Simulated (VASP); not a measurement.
Here is a VASP 6.6.1 calculation.

INCAR

```
SYSTEM = ZnH2I4
ALGO = Normal
EDIFF = 1E-6
ENCUT = 500
GGA = PE
GGA_COMPAT = .FALSE.
ISIF = 2
ISMEAR = 0
LASPH = .TRUE.
LCHARG = .TRUE.
LELF = .TRUE.
LREAL = .FALSE.
LVHAR = .TRUE.
LWAVE = .FALSE.
NBANDS = 30
NELM = 120
PREC = Accurate
SIGMA = 0.1
```

File KPOINTS:

```
k-points
0
G
  4 2 2
  0 0 0
```

File POSCAR:

```
ZnH2I4
1.0
    4.3444566010     -0.0812919779      0.1216196346
    1.7097353882      7.2210042779     -0.1251610286
    1.0262597498      1.6076030232      8.0708611083
Zn H I
1 2 4
Direct
    0.3294909475      0.3765808037      0.4470595229
    0.3799468272      0.0018174402      0.2645581017
    0.7895571249      0.7160071670      0.7265410723
    0.1517300273      0.7335099887      0.3808763278
    0.4567879734      0.2143325439      0.1648907519
    0.5626512521      0.7241396603      0.9023865503
    0.8298348678      0.2336133462      0.6136867031
```

Potentials or basis: VASP PAW PBE potentials, release 64 (Zn, H, I).

Run with:

```bash
$ cat potpaw_PBE.64/Zn/POTCAR potpaw_PBE.64/H/POTCAR potpaw_PBE.64/I/POTCAR > POTCAR
$ mpirun -np 1 vasp_std > vasp.out
```

Estimate the largest force.

0.013 eV/Å.

Predict the band gap on the k mesh.

2.50 eV (least direct gap 2.51 eV).

Forces on the atoms (eV/Å):
```
Zn  -0.006  0.009  0.003
H    0.001  0.006 -0.002
H    0.005 -0.002 -0.005
I   -0.003 -0.001 -0.002
I    0.006 -0.011 -0.001
I   -0.006  0.001 -0.002
I    0.002 -0.002  0.008
```

Caveat: the k points lie up to 0.44 Å⁻¹ apart; spin-orbit coupling is left out, which moves the levels of the heavy elements. A k mesh can miss the band edges.

Timing: the PBE single point behind this (7 atoms in its input) took 2.1 min on one MPI rank of AMD EPYC (Zen 3). The host was shared, so the time is rough.
